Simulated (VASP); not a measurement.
Ni, 1 atom in the cell. It takes space group Fm-3m (No. 225, cubic). The conventional cell has a = 3.524 Å, b = 3.524 Å, c = 3.524 Å, α = 90.00°, β = 90.00°, γ = 90.00°. Ni (site symmetry m-3m) has 12 Ni at 2.49 Å within 3.3 Å. 

* Program: VASP 6.6.1
* Task: relaxation of cell and atoms
* Functional: PBEsol
* Potentials or basis: VASP PAW PBE potentials, release 64 (Ni)
* Cutoff: 600 eV
* k mesh: 10 × 10 × 10
* Occupations: fermi-dirac, width 0.1 eV
* Spin: collinear spin, ferromagnetic start
* Starting moments: [1.0] μB
* Dipole correction: no
* Further INCAR settings: ALGO = Normal; EDIFF = 1e-07; IBRION = 2; EDIFFG = -0.02; NSW = 60; ISIF = 3

Potentials or basis: VASP PAW PBE potentials, release 64 (Ni).

The run is started by

```bash
$ cat potpaw_PBE.64/Ni/POTCAR > POTCAR
$ mpirun -np 1 vasp_std > vasp.out
```

Hardware: 1 thread of Intel Xeon 8481C, on a shared host.

**Question.** Estimate the wall time of this run.

**Answer.** Run time: 35 s on 1 thread of Intel Xeon 8481C (shared host), peak memory 0.15 GiB. Counts: scf iterations 36, k points 47, ion steps 3.
